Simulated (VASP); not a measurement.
Set up this calculation in VASP 6.6.1, as the native input.

* Task: single point
* Functional: LDA
* Potentials or basis: VASP PAW LDA potentials, release 64 (Al, Ga_d, N)
* Cutoff: 600 eV
* k mesh: 6 × 6 × 6
* Occupations: gaussian, width 0.1 eV
* Spin: no spin polarisation
* Dipole correction: no
* Further INCAR settings: ALGO = Normal; EDIFF = 1e-06; NBANDS = 36

The structure of AlGaN2 lies in POSCAR:

```
AlGaN2
1.0
   -3.1505000000      0.0000000000      0.0000000000
    0.0000000000      5.4568260692      0.0000000000
    1.5752500000     -2.7284130346     -5.0835000000
Al Ga N
2 2 4
Direct
    0.0000000000      0.3333333300      0.0000000000
    0.7500000000      0.4166666700      0.5000000000
    0.5000000000      0.8333333300      0.0000000000
    0.2500000000      0.9166666700      0.5000000000
    0.8115000000      0.1448333300      0.6230000000
    0.3115000000      0.6448333300      0.6230000000
    0.5615000000      0.2281666700      0.1230000000
    0.0615000000      0.7281666700      0.1230000000
```

One way to write it, as run:

INCAR

```
SYSTEM = AlGaN2
PREC = Accurate ; ENCUT = 600
EDIFF = 1E-6 ; ISMEAR = 0
SIGMA = 0.1 ; LREAL = .False.
LASPH = .True. ; NELM = 120
ALGO = Normal ; ISIF = 2
LWAVE = .False. ; LCHARG = .False.
GGA = CA ; NBANDS = 36
GGA_COMPAT = .False.
```

KPOINTS

```
Automatic mesh
0
Gamma
  6 6 6
  0 0 0
```

Potentials or basis: VASP PAW LDA potentials, release 64 (Al, Ga_d, N).

Command:

```console
$ cat potpaw_LDA.64/Al/POTCAR potpaw_LDA.64/Ga_d/POTCAR potpaw_LDA.64/N/POTCAR > POTCAR
$ mpirun -np 1 vasp_std > vasp.out
```

Results of the run:

The pressure is -4.2 GPa, the largest force is 1.119 eV/Å and the band gap on the k mesh is 3.00 eV.

Caveat: the cell stands under tension; forces of over 1 eV/Å act on the atoms, so gaps and moduli don't describe the material at rest.

It took 6.7 min on 1 thread of Oxide Virtual Turin-like Processor, with other jobs on the host, peak memory 0.32 GiB.
